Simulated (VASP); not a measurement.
Write the native input for VASP 6.6.1 that does the following.

```
Task                   : single point
Functional             : PBE
Potentials or basis    : VASP PAW PBE potentials, release 64 (Ga_d, O)
Cutoff                 : 520 eV
k mesh                 : 1 × 1 × 1, shifted
Occupations            : fermi-dirac, width 0.01 eV
Spin                   : no spin polarisation
Dipole correction      : no
Further INCAR settings : LREAL = Auto; ALGO = Normal; EDIFF = 1e-06; NBANDS = 156; ISYM = -1
```

The structure of Ga12O19 (a cell with a defect) lies in POSCAR:

```
Ga12O19
1.0
    0.0000000000      9.2496621800      0.0000000000
   -1.3977182400      0.0000000000      5.7085775500
    6.2279771500     -1.5416103600      0.0067278600
Ga O
12 19
Direct
    0.1171563255      0.6685592288      0.6828018675
    0.2200065017      0.3199369542      0.3032295513
    0.3001696970      0.1931545971      0.8056058304
    0.0253973556      0.7947277041      0.1839024743
    0.4458657604      0.6781613359      0.6812601213
    0.5470355484      0.3137585397      0.3041151225
    0.6336815847      0.1976163840      0.8129697497
    0.3599136767      0.7937979494      0.1741782037
    0.7694075908      0.6662036312      0.6798457774
    0.8822017240      0.3162853778      0.3052074206
    0.9713178330      0.2160732724      0.8137755538
    0.6946180243      0.7990380856      0.1794215168
    0.1648549876      0.7340706824      0.0070724380
    0.1660567317      0.2573030541      0.9791466836
    0.2729722613      0.4260549482      0.6430406978
    0.0581889262      0.5593442565      0.3437846058
    0.0500373799      0.1189610351      0.2743377131
    0.2791146943      0.8770595618      0.6704175443
    0.4995963017      0.7401000742      0.0054002082
    0.4942409082      0.2526547763      0.9806410721
    0.6030784049      0.4293000298      0.6457458634
    0.3902976883      0.5620043571      0.3409024615
    0.3850424160      0.1082019819      0.3202497112
    0.6086862606      0.8837549730      0.6665123114
    0.8306663958      0.7403229038      0.0050969722
    0.8280484263      0.2610207225      0.9786118796
    0.9362131626      0.4423142146      0.6453767489
    0.7220166552      0.5670108300      0.3436018354
    0.7140685887      0.1162698819      0.3141210200
    0.9444763087      0.8779264062      0.7089961387
    0.9845810583      0.9868706370      0.5192493505
```

The input as run:

INCAR

```
PREC = Accurate
ENCUT = 520
EDIFF = 1E-6
ISMEAR = -1
SIGMA = 0.01
LREAL = Auto
LASPH = True
NELM = 120
ALGO = Normal
ISIF = 2
LWAVE = False
LCHARG = True
GGA = PE
LELF = True
LVHAR = True
NBANDS = 156
GGA_COMPAT = False
ISYM = -1
```

KPOINTS

```
explicit points
1
Reciprocal
  0.25000000   0.25000000   0.25000000 1
```

Potentials or basis: VASP PAW PBE potentials, release 64 (Ga_d, O).

Run with:

```console
$ cat potpaw_PBE.64/Ga_d/POTCAR potpaw_PBE.64/O/POTCAR > POTCAR
$ mpirun -np 1 vasp_std > vasp.out
```

Results of the run:

```
Pressure               : 4.4 GPa
Largest force          : 0.301 eV/Å
Band gap on the k mesh : 3.38 eV
```

Run time: 3.3 min on 1 thread of Intel(R) Xeon(R) Platinum 8259CL CPU @ 2.50GHz (Skylake/Cascade Lake), with other jobs on the host, peak memory 0.38 GiB.
